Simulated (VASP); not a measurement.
Set up this calculation in VASP 6.6.1, as the native input.

```yaml
Task: single point
Functional: PBE
Potentials_or_basis: VASP PAW PBE potentials, release 64 (Al, In_d, As)
Cutoff: 520 eV
k_mesh: 8 × 4 × 4
Occupations: gaussian, width 0.02 eV
Spin: no spin polarisation
Dipole_correction: no
Further_INCAR_settings: ALGO = Normal; EDIFF = 1e-06; NBANDS = 31
```

The structure of Al3InAs4 lies in POSCAR:

```
Al3InAs4
1.0
    4.1269293432      0.0000000000      0.0000000000
    0.0000000000      4.1296908240      5.8385457507
    0.0000000000     -4.1296908240      5.8385457507
Al In As
3 1 4
Direct
    0.0000000000      1.0000502251      1.0000502251
    0.5000000000      0.5005479424      0.9991985286
    0.5000000000      0.9991985286      0.5005479424
    0.0000000000      0.5007006378      0.5007006378
    0.0000000000      0.8911227425      0.3697221394
    0.5000000000      0.3635939016      0.3635939016
    0.0000000000      0.3697221394      0.8911227425
    0.5000000000      0.8750638826      0.8750638826
```

These files were run (other wordings do the same):

INCAR

```
PREC     = Accurate       # precision mode
ENCUT    = 520            # plane-wave cutoff, eV
EDIFF    = 1E-6           # SCF threshold, eV
ISMEAR   = 0              # smearing method
SIGMA    = 0.02           # smearing width, eV
LREAL    = F              # projectors in reciprocal space
LASPH    = T              # aspherical terms in the spheres
NELM     = 80             # most SCF steps
ALGO     = Normal         # electronic algorithm
ISIF     = 2              # what is computed and relaxed
LWAVE    = F              # write WAVECAR
LCHARG   = T              # write CHGCAR
GGA      = PE             # functional
LELF     = T              # ELF
LVHAR    = T            
NBANDS   = 31             # bands
```

KPOINTS

```
regular mesh
0
Gamma
  8 4 4
```

Potentials or basis: VASP PAW PBE potentials, release 64 (Al, In_d, As).

Run with:

```console
$ cat potpaw_PBE.64/Al/POTCAR potpaw_PBE.64/In_d/POTCAR potpaw_PBE.64/As/POTCAR > POTCAR
$ mpirun -np 1 vasp_std > vasp.out
```

It gave:

```yaml
Pressure: 0.1 GPa
Largest_force: 0.008 eV/Å
Band_gap_on_the_k_mesh: 0.97 eV
```

Caveat: spin-orbit coupling is left out, which moves the levels of the heavy elements.

It took 2.5 min on 1 thread of Intel(R) Xeon(R) 6975P-C (Granite Rapids), with other jobs on the host, peak memory 0.41 GiB.
